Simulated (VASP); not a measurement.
# Co: single point with RPBE

Crystal: Co.

```
Co
1.0
     3.88760    0.00000    0.00000
    -1.94380    3.36676    0.00000
     0.00000    0.00000    2.38405
Co
3
Direct
  0.00000 0.00000 0.00000
  0.33333 0.66667 0.50000
  0.66667 0.33333 0.50000
```

This cell differs from its parent crystal: volume scaled by 0.96.

```yaml
Program: VASP 6.6.1
Task: single point
Functional: RPBE
Potentials_or_basis: VASP PAW PBE potentials, release 64 (Co)
Cutoff: 520 eV
k_mesh: 12 × 12 × 17
Occupations: fermi-dirac, width 0.1 eV
Spin: no spin polarisation
Dipole_correction: no
Further_INCAR_settings: ALGO = Normal; EDIFF = 1e-07; NBANDS = 20
```

The pressure is 9.1 GPa.

Stress tensor (GPa, compression positive):
```
9.22 0.00 0.00
0.00 9.22 0.00
0.00 0.00 8.84
```

Levels at points of the mesh, in eV from the Fermi level:
| k point | band 11 | band 12 | band 13 | band 14 | band 15 | band 16 | band 17 | band 18 |
| --- | --- | --- | --- | --- | --- | --- | --- | --- |
| (0.00, 0.00, 0.00) | -0.98 | -0.98 | -0.95 | -0.95 | 0.45 | 0.45 | 7.09 | 7.09 |
| (0.50, 0.00, 0.00) | -0.84 | -0.17 | 0.05 | 0.08 | 0.10 | 0.22 | 0.32 | 0.47 |

Wall time 51 s on 1 thread of Intel(R) Xeon(R) 6975P-C (Granite Rapids), on a shared host, peak memory 0.2 GiB.

Caveat: the PAW data sets were made with another functional, which shifts forces and pressure a little; the run has no spin polarisation. Spin polarisation is off, so any magnetic state and its effect on volume and gap are missing.
